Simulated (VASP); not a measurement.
Set up this calculation in VASP 6.6.1, as the native input.

* Task: single point
* Functional: PBE
* Potentials or basis: VASP PAW PBE potentials, release 64 (Al, N)
* Cutoff: 600 eV
* k mesh: 17 × 17 × 17
* Occupations: fermi-dirac, width 0.08 eV
* Spin: no spin polarisation
* Dipole correction: no
* Further INCAR settings: ALGO = Normal; EDIFF = 1e-06; NBANDS = 11

The structure of AlN (zincblende type) lies in POSCAR:

```
AlN
1.0
    0.0000000000      2.1096731219      2.1096731219
    2.1096731219      0.0000000000      2.1096731219
    2.1096731219      2.1096731219      0.0000000000
Al N
1 1
Direct
    0.0000000000      0.0000000000      0.0000000000
    0.2500000000      0.2500000000      0.2500000000
```

One way to write it, as run:

INCAR

```
PREC     = Accurate       # precision mode
ENCUT    = 600            # plane-wave cutoff, eV
EDIFF    = 1E-6           # SCF threshold, eV
ISMEAR   = -1             # smearing method
SIGMA    = 0.08           # smearing width, eV
LREAL    = F              # projectors in reciprocal space
LASPH    = T              # aspherical terms in the spheres
NELM     = 120            # most SCF steps
ALGO     = Normal         # electronic algorithm
ISIF     = 2              # what is computed and relaxed
LWAVE    = F              # write WAVECAR
LCHARG   = T              # write CHGCAR
GGA      = PE             # functional
LELF     = T              # ELF
LVHAR    = T            
NBANDS   = 11             # bands
GGA_COMPAT= F
```

KPOINTS

```
regular mesh
0
Gamma
  17 17 17
```

Potentials or basis: VASP PAW PBE potentials, release 64 (Al, N).

Run with:

```sh
$ cat potpaw_PBE.64/Al/POTCAR potpaw_PBE.64/N/POTCAR > POTCAR
$ mpirun -np 1 vasp_std > vasp.out
```

Results of the run:

The pressure is 31.3 GPa. The band gap on the k mesh is 3.42 eV (least direct gap 5.15 eV).

Caveat: the cell stands under pressure; an odd mesh through Γ misses points on the zone boundary, where band edges can lie.

It took 20 s on 1 thread of Intel(R) Xeon(R) Processor (Emerald Rapids), with other jobs on the host, peak memory 0.16 GiB.
